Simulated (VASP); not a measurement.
Input of a VASP 6.6.1 run:

INCAR

```
  ALGO = Normal
  DIPOL = 0.5 0.5 0.407
  EDIFF = 1E-6
  ENCUT = 400
  GGA = PE
  GGA_COMPAT = F
  IDIPOL = 3
  ISIF = 2
  ISMEAR = 0
  IVDW = 12
  LASPH = T
  LCHARG = F
  LDIPOL = T
  LREAL = F
  LWAVE = F
  NBANDS = 35
  NELM = 120
  NELMDL = -8
  PREC = Accurate
  SIGMA = 0.05
```

The input KPOINTS:

```
k-points
0
Gamma
  9 9 1
```

POSCAR

```
WSe2
1.0
    3.2857533156      0.0000000000      0.0000000000
   -1.6428766578      2.8455458419      0.0000000000
    0.0000000000      0.0000000000     24.2374187520
W Se
2 4
Direct
    0.0000000000      0.0000000000      0.2551573149
    1.0000000000      1.0000000000      0.5595919352
    0.3333333333      0.6666666667      0.3246512946
    0.3333333333      0.6666666667      0.1856633351
    0.6666666667      0.3333333333      0.6290859150
    0.6666666667      0.3333333333      0.4900979555
```

Potentials or basis: VASP PAW PBE potentials, release 64 (W_sv, Se).

Run with:

```sh
$ cat potpaw_PBE.64/W_sv/POTCAR potpaw_PBE.64/Se/POTCAR > POTCAR
$ mpirun -np 1 vasp_std > vasp.out
```

Estimate the largest force.

0.136 eV/Å.

What does it give for the band gap on the k mesh?

1.61 eV (least direct gap 1.67 eV).

What does it give for the dispersion energy per atom?

-0.373 eV.

Forces in eV/Å, atoms in the order of the input:
```
W    0.000  0.000  0.034
W    0.000  0.000 -0.034
Se   0.000  0.000  0.136
Se   0.000  0.000 -0.045
Se   0.000  0.000  0.045
Se   0.000  0.000 -0.136
```

Caveat: the cell differs from its parent crystal (layers slid over each other); spin-orbit coupling is left out, which moves the levels of the heavy elements.

Time and hardware: the PBE+D3(BJ) single point behind this (6 atoms in its input) took 2 min of wall time on one MPI rank of Intel Xeon 8481C. The host was shared with other jobs, which can slow a run.
